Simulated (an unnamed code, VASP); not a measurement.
# One calculation of H3C19, two programs

```
C H
1.0
     7.39800    0.00000    0.00000
    -3.69900    6.40686    0.00000
     0.00000    0.00000   11.00000
C H
19 3
Direct
  0.97696 0.98669 0.07601
  0.19906 0.09827 0.07041
  0.97662 0.32088 0.07788
  0.19870 0.43192 0.07838
  0.97697 0.65538 0.07602
  0.19906 0.76593 0.07040
  0.30990 0.98752 0.06935
  0.53151 0.09833 0.07012
  0.31067 0.32046 0.07590
  0.53008 0.42785 0.08299
  0.31068 0.65534 0.07586
  0.53008 0.76733 0.08294
  0.64208 0.98671 0.07570
  0.86557 0.09882 0.07830
  0.64206 0.32051 0.07575
  0.86558 0.43190 0.07832
  0.64306 0.65411 0.11967
  0.86954 0.76735 0.08334
  0.64244 0.65379 0.26407
  0.48125 0.57336 0.29742
  0.72241 0.57273 0.29782
  0.72282 0.81477 0.29790
```

Alike in both runs: functional PBE; k mesh 2 × 2 × 1; occupations fermi-dirac, width 0.05 eV; collinear spin.

The unnamed code relaxed the structure, and its values are those at the end. VASP's run is a single point on that final structure, the one shown.

|  | VASP | unnamed code |
| --- | --- | --- |
| version | VASP 6.6.1 | unnamed code |
| potentials or method | VASP PAW PBE potentials, release 64 (C, H) | scalar-relativistic, plane waves, PAW |
| plane-wave cutoff (eV) | 520 | 420 |
| valence electrons in the cell | 79 | 79 |

VASP gave:

```
rms of the force components (eV/Å)                            : 0.023
net moment per atom (μB)                                      : 0.05
size of the moment on the site where the two differ most (μB) : 0.13
```

Task: Which values does the unnamed code return?

Result: rms of the force components (eV/Å): 0.020; net moment per atom (μB): 0.05; size of the moment on the site where the two differ most (μB): 0.09.

Site moments also hang on the region over which each program counts them. The unnamed code's warnings: filled band counts differ across k points, seeded moment not kept.

The k mesh is coarse, so the values compare programs but aren't converged.

How long it took:

|  | unnamed code | VASP |
| --- | --- | --- |
| wall time | 171 s | not given |
| run on | 1 thread | 1 core |
| processor | Arm Neoverse V1 | Intel Xeon 6975P-C (Granite Rapids) |
| launch command | `dft run input.yaml --threads 1 --pin off --max-ram 3072MiB --backend cpu --events-out ev --progress --plain --runs-dir out` | `mpirun -np 1 vasp_std > vasp.out` |

Each run was timed once on a host shared with other jobs, which can slow it. The unnamed code's time covers its whole relaxation, of 9 steps. The unnamed code was a development build.
